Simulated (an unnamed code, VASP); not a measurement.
## Sc in VASP and in the unnamed code

```
Sc
1.0
     0.00000    3.24368    3.24368
     3.24368    0.00000    3.24368
     3.24368    3.24368    0.00000
Sc
2
Direct
  0.12500 0.12500 0.12500
  0.87500 0.87500 0.87500
```

Alike in both runs: task single point; functional PBE; k mesh 14 × 14 × 14; occupations fermi-dirac, width 0.05 eV; collinear spin.

|  | VASP | unnamed code |
| --- | --- | --- |
| version | VASP 6.6.1 | unnamed code |
| potentials or method | VASP PAW PBE potentials, release 64 (Sc_sv) | plane waves (420 eV) with PAW, scalar-relativistic |
| plane-wave cutoff (eV) | 520 | 420 |
| valence electrons in the cell | 22 | 22 |

|  | VASP | unnamed code | unnamed code less VASP |
| --- | --- | --- | --- |
| net moment per atom (μB) | 0.00 | 0.00 | -0.003 |

The unnamed code's warnings: seeded moment not kept.
